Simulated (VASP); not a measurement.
**LaSiO: single point with PBE**

The system is LaSiO.

```
La Si O
1.0
     5.01588    0.00000    0.00000
     0.00000    5.01588    0.00000
     0.00000    0.00000    4.48927
La Si O
2 2 2
Direct
  0.00000 0.00000 0.00000
  0.50000 0.50000 0.00000
  0.50000 0.00000 0.51857
  0.00000 0.50000 0.48143
  0.50000 0.00000 0.13069
  0.00000 0.50000 0.86931
```

The cell was generated, and may not be a known phase.

* Program: VASP 6.6.1
* Task: single point
* Functional: PBE
* Potentials or basis: VASP PAW PBE potentials, release 64 (La, Si, O)
* Cutoff: 520 eV
* k mesh: 8 × 8 × 8
* Occupations: gaussian, width 0.1 eV
* Spin: no spin polarisation

| Item | Value |
| --- | --- |
| Pressure | -0.1 GPa |
| Largest force | 0.068 eV/Å |
| Band gap on the k mesh | zero (bands 21 and 22 overlap by 2.04 eV) |

Forces in eV/Å, atoms in the order of the input:
```
La   0.000  0.000  0.000
La   0.000  0.000  0.000
Si   0.000  0.000  0.068
Si   0.000  0.000 -0.068
O    0.000  0.000 -0.064
O    0.000  0.000  0.064
```

Stress tensor (GPa, compression positive):
```
-0.21  0.00  0.00
 0.00 -0.21  0.00
 0.00  0.00  0.19
```

Levels at points of the mesh, in eV from the Fermi level:
| k point | band 18 | band 19 | band 20 | band 21 | band 22 | band 23 | band 24 | band 25 |
| --- | --- | --- | --- | --- | --- | --- | --- | --- |
| (0.00, 0.00, 0.00) | -4.70 | -1.26 | -1.12 | -1.12 | 0.10 | 0.47 | 0.47 | 1.32 |
| (0.50, 0.00, 0.00) | -5.30 | -1.04 | -1.04 | -0.57 | -0.57 | 1.20 | 1.20 | 1.45 |
| (0.50, 0.50, 0.00) | -5.47 | -2.78 | -2.78 | 1.31 | 1.31 | 1.37 | 1.37 | 1.46 |
| (0.00, 0.00, 0.50) | -2.69 | -2.07 | -2.07 | -0.91 | 0.90 | 0.90 | 0.92 | 1.28 |
| (0.50, 0.00, 0.50) | -3.47 | -1.35 | -1.35 | -0.38 | -0.38 | 1.20 | 1.20 | 1.51 |
| (0.50, 0.50, 0.50) | -3.50 | -2.13 | -2.13 | 0.60 | 0.60 | 1.58 | 1.58 | 1.68 |

It took 2.6 min on 1 thread of AMD EPYC 9R45 96-Core Processor (Zen 5) (shared host), peak memory 0.38 GiB.

Caveat: spin-orbit coupling is left out, which moves the levels of the heavy elements.
